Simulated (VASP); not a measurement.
Input of a VASP 6.6.1 run:

The input INCAR:

```
SYSTEM = La5N
PREC = Accurate
ENCUT = 600
EDIFF = 1E-6
ISMEAR = 0
SIGMA = 0.2
LREAL = .False.
LASPH = .True.
NELM = 200
ALGO = Normal
ISIF = 2
LWAVE = .False.
LCHARG = .True.
GGA = PE
LELF = .True.
LVHAR = .True.
NBANDS = 39
GGA_COMPAT = .False.
LMAXMIX = 6
```

KPOINTS

```
Automatic mesh
0
Gamma
  5 5 1
  0 0 0
```

File POSCAR:

```
La5N
1.0
    3.7051213088      0.0000000000      0.0000000000
   -1.8525606544      3.2087291775      0.0000000000
    0.0000000000      0.0000000000     15.7028401483
La N
5 1
Direct
    0.6666666667      0.3333333333      0.9024395636
    0.0000000000      0.0000000000      0.6896635537
    0.6666666667      0.3333333333      0.5000000000
    0.0000000000      0.0000000000      0.3103364463
    0.6666666667      0.3333333333      0.0975604364
    0.0000000000      0.0000000000      0.0000000000
```

Potentials or basis: VASP PAW PBE potentials, release 64 (La, N).

Run with:

```sh
$ cat potpaw_PBE.64/La/POTCAR potpaw_PBE.64/N/POTCAR > POTCAR
$ mpirun -np 1 vasp_std > vasp.out
```

**Question.** Predict the pressure.

**Answer.** -0.1 GPa.

**Question.** Predict the largest force.

**Answer.** 0.014 eV/Å.

**Question.** Predict the band gap on the k mesh.

**Answer.** Zero (bands 30 and 31 overlap by 0.06 eV).

Stress tensor (GPa, compression positive):
```
 0.01  0.00  0.00
 0.00  0.01  0.00
 0.00  0.00 -0.24
```

Caveat: the k points lie up to 0.40 Å⁻¹ apart; spin-orbit coupling is left out, which moves the levels of the heavy elements.

Timing: the PBE single point behind this (6 atoms in its input) needed 2.5 min on one MPI rank of Intel Xeon (Emerald Rapids). The host was shared with other jobs.
